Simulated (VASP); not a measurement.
# O in VASP: single point with PBE+D3(BJ)

Aim: the single point of O with PBE+D3(BJ).

Everything below comes from runs of VASP 6.6.1. Logs are shortened: lines on timing, memory, paths and dates and some standing lists are left out, and cuts for length are marked.

## 1. The cell of the first run

The cell holds a disordered packing, 16 atoms: a = 7.877 Å, b = 7.877 Å, c = 7.877 Å, α = 90.00°, β = 90.00°, γ = 90.00°.

## 2. Single point, PBE+D3(BJ), collinear spin, ferromagnetic start

Input file INCAR:

```
PREC = Accurate ; ENCUT = 1000
EDIFF = 1E-6 ; ISMEAR = -1
SIGMA = 0.02 ; LREAL = Auto
LASPH = T ; NELM = 200
ALGO = Normal ; ISIF = 2
LWAVE = F ; LCHARG = T
ISPIN = 2 ; MAGMOM = 0.56 0.56 0.56 0.56 0.56 0.56 0.56 0.56 0.56 0.56 0.56 0.56 0.56 0.56 0.56 0.56
LORBIT = 11 ; GGA = PE
IVDW = 12 ; LELF = T
LVHAR = T ; NBANDS = 66
GGA_COMPAT = F
```

Input file KPOINTS:

```
Automatic mesh
0
Gamma
  1 1 1
```

Input file POSCAR:

```
O
1.0
    7.8772940000      0.0000000000      0.0000000000
    0.0000000000      7.8772940000      0.0000000000
    0.0000000000      0.0000000000      7.8772940000
O
16
Direct
    0.1442119591      0.6216347898      1.0424391930
    0.1065848247      0.6154905479      0.8942791776
    0.3804352104      0.3116933302      0.2737234385
    0.4147236348      0.4050756516      0.1632921153
    0.0254021241      0.2796899544      0.7278641625
    0.1137573385      0.1547231829      0.7052675703
    0.0914146406      0.8206625270      0.4878959704
    0.0707476451      0.9240609783      0.3762840387
    0.8177554373      0.1408478597      1.0400145024
    0.8301835630     -0.0135706500      1.0132667386
    0.4342100219      0.9182848831      0.9202525639
    0.4800506367      0.9392946359      0.7740856187
    0.6199971716      0.1971996983      0.5459996796
    0.7264423544      0.1808362110      0.4331436658
    0.3983220634      0.6964955224      0.5533499194
    0.3885344383      0.6090289381      0.4163485583
```

Potentials or basis: VASP PAW PBE potentials, release 64 (O_h).

Started as:

```
$ cat potpaw_PBE.64/O_h/POTCAR > POTCAR
$ mpirun -np 1 vasp_gam > vasp.out
```

OUTCAR:

```text
PREC = Accurate
   ENCUT = 1000
   EDIFF = 1E-6
   ISMEAR = -1
   LREAL = Auto
   LASPH = T
   NELM = 200
   ISIF = 2
   ISPIN = 2
   LORBIT = 11
   GGA = PE
   IVDW = 12
 IVDW          = 12

 ion  position               nearest neighbor table
   1  0.144  0.622  0.042-   2 1.21
   2  0.107  0.615  0.894-   1 1.21
   3  0.380  0.312  0.274-   4 1.17
   4  0.415  0.405  0.163-   3 1.17
   5  0.025  0.280  0.728-   6 1.22
   6  0.114  0.155  0.705-   5 1.22
[... 8 lines left out ...]
  15  0.398  0.696  0.553-  16 1.28
  16  0.389  0.609  0.416-  15 1.28

  LATTYP: Found a simple cubic cell.
 ALAT       =     7.8772940000

  Lattice vectors:

 A1 = (   7.8772940000,   0.0000000000,   0.0000000000)
 A2 = (   0.0000000000,   7.8772940000,   0.0000000000)
 A3 = (   0.0000000000,   0.0000000000,   7.8772940000)

Analysis of symmetry for initial positions (statically):
=====================================================================
 Subroutine PRICEL returns:
 Original cell was already a primitive cell.

 Routine SETGRP: Setting up the symmetry group for a
 simple cubic supercell.

 Subroutine GETGRP returns: Found  1 space group operations
 (whereof  1 operations were pure point group operations)
 out of a pool of 48 trial point group operations.

The static configuration has the point symmetry C_1 .

Analysis of symmetry for dynamics (positions and initial velocities):
=====================================================================
 Subroutine PRICEL returns:
 Original cell was already a primitive cell.

 Routine SETGRP: Setting up the symmetry group for a
 simple cubic supercell.

 Subroutine GETGRP returns: Found  1 space group operations
 (whereof  1 operations were pure point group operations)
 out of a pool of 48 trial point group operations.

The dynamic configuration has the point symmetry C_1 .

Analysis of structural, dynamic, and magnetic symmetry:
=====================================================================
 Subroutine PRICEL returns:
 Original cell was already a primitive cell.

 Routine SETGRP: Setting up the symmetry group for a
 simple cubic supercell.

 Subroutine GETGRP returns: Found  1 space group operations
 (whereof  1 operations were pure point group operations)
 out of a pool of 48 trial point group operations.

The overall configuration has the point symmetry C_1 .

 Subroutine INISYM returns: Found  1 space group operations
 (whereof  1 operations are pure point group operations),
 and found     1 'primitive' translations

----------------------------------------------------------------------------------------

                                     Primitive cell

  volume of cell :     488.8000

  direct lattice vectors                    reciprocal lattice vectors
     7.877294000  0.000000000  0.000000000     0.126947147  0.000000000  0.000000000
     0.000000000  7.877294000  0.000000000     0.000000000  0.126947147  0.000000000
     0.000000000  0.000000000  7.877294000     0.000000000  0.000000000  0.126947147

  length of vectors
     7.877294000  7.877294000  7.877294000     0.126947147  0.126947147  0.126947147

  position of ions in fractional coordinates (direct lattice)
     0.144211959  0.621634790  0.042439193
     0.106584825  0.615490548  0.894279178
     0.380435210  0.311693330  0.273723438
     0.414723635  0.405075652  0.163292115
     0.025402124  0.279689954  0.727864162
     0.113757339  0.154723183  0.705267570
[... 8 lines left out ...]
     0.398322063  0.696495522  0.553349919
     0.388534438  0.609028938  0.416348558

  ion indices of the primitive-cell ions
   primitive index   ion index
                 1           1
                 2           2
                 3           3
                 4           4
                 5           5
                 6           6
[... 8 lines left out ...]
                15          15
                16          16

----------------------------------------------------------------------------------------

 KPOINTS: Automatic mesh

Automatic generation of k-mesh.
 Grid dimensions read from file:
 generate k-points for:    1    1    1

 Generating k-lattice:

  Cartesian coordinates                     Fractional coordinates (reciprocal lattice)
     0.126947147  0.000000000  0.000000000     1.000000000  0.000000000  0.000000000
     0.000000000  0.126947147  0.000000000     0.000000000  1.000000000  0.000000000
     0.000000000  0.000000000  0.126947147     0.000000000  0.000000000  1.000000000

  Length of vectors
     0.126947147  0.126947147  0.126947147

  Shift w.r.t. Gamma in fractional coordinates (k-lattice)
     0.000000000  0.000000000  0.000000000

 Subroutine IBZKPT returns following result:
 ===========================================

 Found      1 irreducible k-points:

 Following reciprocal coordinates:
            Coordinates               Weight
  0.000000  0.000000  0.000000      1.000000
   k-points           NKPTS =      1   k-points in BZ     NKDIM =      1   number of bands    NBANDS=     66
   number of dos      NEDOS =    301   number of ions     NIONS =     16
   total plane-waves  NPLWV = 592704
   dimension x,y,z NGX =    84 NGY =   84 NGZ =   84
   dimension x,y,z NGXF=   168 NGYF=  168 NGZF=  168
   ions per type =              16
   NGX,Y,Z   is equivalent  to a cutoff of  17.73, 17.73, 17.73 a.u.
   NGXF,Y,Z  is equivalent  to a cutoff of  35.46, 35.46, 35.46 a.u.
 SYSTEM =  unknown system
   PREC   = accura    normal or accurate (medium, high low for compatibility)
   ISTART =      0    job   : 0-new  1-cont  2-samecut
   ICHARG =      2    charge: 1-file 2-atom 10-const
   ISPIN  =      2    spin polarized calculation?
   LNONCOLLINEAR =      F non collinear calculations
   LSORBIT =      F    spin-orbit coupling
   LASPH  =      T    aspherical Exc in radial PAW
   ENCUT  = 1000.0 eV  73.50 Ry    8.57 a.u.  20.31 20.31 20.31*2*pi/ulx,y,z
   NELM   =    200;   NELMIN=  2; NELMDL= -5     # of ELM steps
   EDIFF  = 0.1E-05   stopping-criterion for ELM
   LREAL  =      T    real-space projection
   EDIFFG = 0.1E-04   stopping-criterion for IOM
   NSW    =      0    number of steps for IOM
   IBRION =     -1    ionic relax: 0-MD 1-quasi-New 2-CG
   NFREE  =      0    steps in history (QN), initial steepest desc. (CG)
   ISIF   =      2    stress and relaxation
   ISYM   =      2    0-nonsym 1-usesym 2-fastsym
   POTIM  = 0.5000    time-step for ionic-motion
   TEBEG  =    0.0;   TEEND  =   0.0 temperature during run
   PSTRESS=    0.0 pullay stress
   NELECT =      96.0000    total number of electrons
   NUPDOWN=      -1.0000    fix difference up-down
   EMIN   =  10.00;   EMAX   =-10.00  energy-range for DOS
   EFERMI =   0.00;   METHOD = LEGACY
   ISMEAR =    -1;   SIGMA  =   0.02  broadening in eV -4-tet -1-fermi 0-gaus
   EFERMI_NEDOS =   21; number of points for ismear=-14 and -15
   IALGO  =     38    algorithm
   IMIX   =      4    mixing-type and parameters
     AMIX     =   0.40;   BMIX     =  1.00
     AMIX_MAG =   1.60;   BMIX_MAG =  1.00
  volume/ion in A,a.u.               =      30.55       206.16
  Fermi-wavevector in a.u.,A,eV,Ry     =   0.951601  1.798265 12.320678  0.905544
  Thomas-Fermi vector in A             =   2.080086
   LORBIT       =     11    0 simple, 1 ext, 2 COOP (PROOUT), +10 PAW based schemes
   GGA     = PE    functional components
   LHFCALC =     F    Hartree Fock is set to
   AEXX    =    0.0000 exact exchange contribution
   IVDW    =    12    specifies the selected vdW correction
   LEPSILON=     F    determine dielectric tensor
   LRPA    =     F    only Hartree local field effects (RPA)
 spin polarized calculation
  energy-cutoff  :     1000.00
  volume of cell :      488.80
 maximum number of plane-waves:     17517
 NGX is ok and might be reduce to    84

 number of electron      96.0000000 magnetization       8.9600000

 number of electron      96.0000001 magnetization      16.0004248

 Free energy of the ion-electron system (eV)
  ---------------------------------------------------
  ext. energy  EPLUGINS =         0.00000000
  ---------------------------------------------------
  free energy    TOTEN  =       -79.99675952 eV

  energy without entropy =      -79.99675952  energy(sigma->0) =      -79.99675952

 E-fermi :  -3.2680     XC(G=0):  -5.1655

 val. band max:       -3.7540041672   @ k =   0.0000   0.0000   0.0000
 cond. band min:      -2.5380067567   @ k =   0.0000   0.0000   0.0000
 fundamental gap:      1.2159974105
 Fermi energy:        -3.2680454165

 spin component 1

 k-point     1 :       0.0000    0.0000    0.0000
  band No.  band energies     occupation
      1     -31.1202      1.00000
      2     -30.3527      1.00000
      3     -30.2565      1.00000
      4     -30.1341      1.00000
      5     -30.1112      1.00000
      6     -29.8941      1.00000
[... 52 lines left out ...]
     59       3.1954      0.00000
     60       3.2915      0.00000
 Fermi energy:        -3.2680454165

 spin component 2

 k-point     1 :       0.0000    0.0000    0.0000
  band No.  band energies     occupation
      1     -29.9744      1.00000
      2     -29.1741      1.00000
      3     -29.0755      1.00000
      4     -28.9459      1.00000
      5     -28.9233      1.00000
      6     -28.6964      1.00000
[... 52 lines left out ...]
     59       3.5522      0.00000
     60       3.7017      0.00000
 [bands above 60 left out]

------------------------ aborting loop because EDIFF is reached ----------------------------------------

 Edisp (eV)   -0.38203

 E8    (eV) :    -0.0879

  FORCE on cell =-STRESS in cart. coord.  units (eV):
  Direction    XX          YY          ZZ          XY          YZ          ZX
  --------------------------------------------------------------------------------------
  -------------------------------------------------------------------------------------
  Total       0.57103     0.58754     1.33467     0.35467    -4.23104    -0.00068
  in kB       1.87170     1.92582     4.37474     1.16252   -13.86841    -0.00223
  external pressure =        2.72 kB  Pullay stress =        0.00 kB

 VOLUME and BASIS-vectors are now :
 -----------------------------------------------------------------------------
  energy-cutoff  :     1000.00
  volume of cell :      488.80
      direct lattice vectors                 reciprocal lattice vectors
     7.877294000  0.000000000  0.000000000     0.126947147  0.000000000  0.000000000
     0.000000000  7.877294000  0.000000000     0.000000000  0.126947147  0.000000000
     0.000000000  0.000000000  7.877294000     0.000000000  0.000000000  0.126947147

 POSITION                                       TOTAL-FORCE (eV/Angst)
 -----------------------------------------------------------------------------------
      1.13600      4.89680      0.33431         0.184129      0.099722      0.983225
      0.83960      4.84840      7.04450        -0.246543      0.009268     -0.994502
      2.99680      2.45530      2.15620        -0.967624     -2.745136      2.792095
      3.26690      3.19090      1.28630         0.999136      2.286670     -3.120959
      0.20010      2.20320      5.73360        -0.005448      0.003573     -0.038612
      0.89610      1.21880      5.55560         0.028812     -0.003860      0.015378
[... 8 lines left out ...]
      3.13770      5.48650      4.35890        -0.033435     -2.117676     -3.059791
      3.06060      4.79750      3.27970         0.245758      2.267480      3.277024
 -----------------------------------------------------------------------------------
    total drift:                                0.004565      0.003543     -0.001544

  FREE ENERGIE OF THE ION-ELECTRON SYSTEM (eV)
  ---------------------------------------------------
  free  energy   TOTEN  =       -80.3787888878 eV

  energy  without entropy=      -80.3787888878  energy(sigma->0) =      -80.37878889

 total charge

# of ion       s       p       d       tot
------------------------------------------
    1        1.088   2.230   0.000   3.318
    2        1.088   2.229   0.000   3.317
    3        1.085   2.262   0.000   3.346
    4        1.085   2.261   0.000   3.346
    5        1.090   2.217   0.000   3.307
    6        1.089   2.218   0.000   3.308
[... 8 lines left out ...]
   15        1.098   2.171   0.000   3.269
   16        1.098   2.174   0.000   3.272
--------------------------------------------------
tot         17.443  35.475   0.000  52.918

 magnetization (x)

# of ion       s       p       d       tot
------------------------------------------
    1        0.014   0.608   0.000   0.622
    2        0.014   0.607   0.000   0.620
    3        0.014   0.604   0.000   0.617
    4        0.014   0.604   0.000   0.618
    5        0.014   0.609   0.000   0.623
    6        0.013   0.606   0.000   0.619
[... 8 lines left out ...]
   15        0.014   0.614   0.000   0.629
   16        0.013   0.607   0.000   0.620
--------------------------------------------------
tot          0.218   9.719   0.000   9.937
```

Wall time 5.7 min (1 thread of AMD EPYC 7R13 (Zen 3), shared host); peak memory 1.3 GiB.

What came out:

- Free energy: -80.3788 eV
- Pressure: 0.3 GPa
- Largest force: 4.033 eV/Å
- Net moment: 16.00 μB per cell
- Site moments: O +0.62, +0.63 (each value once) μB
- Valence electrons inside the program's atomic spheres: O 3.32, 3.35, 3.31, 3.29, 3.30, 3.27 (each value once)
- Dispersion energy per atom: -0.024 eV

Forces on the atoms (eV/Å):
```
O    0.184  0.100  0.983
O   -0.247  0.009 -0.995
O   -0.968 -2.745  2.792
O    0.999  2.287 -3.121
O   -0.005  0.004 -0.039
O    0.029 -0.004  0.015
O   -0.154 -0.374  0.466
O   -0.106  0.477 -0.534
O    0.090 -1.275 -0.202
O   -0.086  1.260  0.224
O   -0.045 -0.007  0.087
O    0.037  0.099  0.085
O    0.520 -0.052 -0.480
O   -0.461  0.072  0.501
O   -0.033 -2.118 -3.060
O    0.246  2.267  3.277
```

Caveat: the k points lie up to 0.80 Å⁻¹ apart.
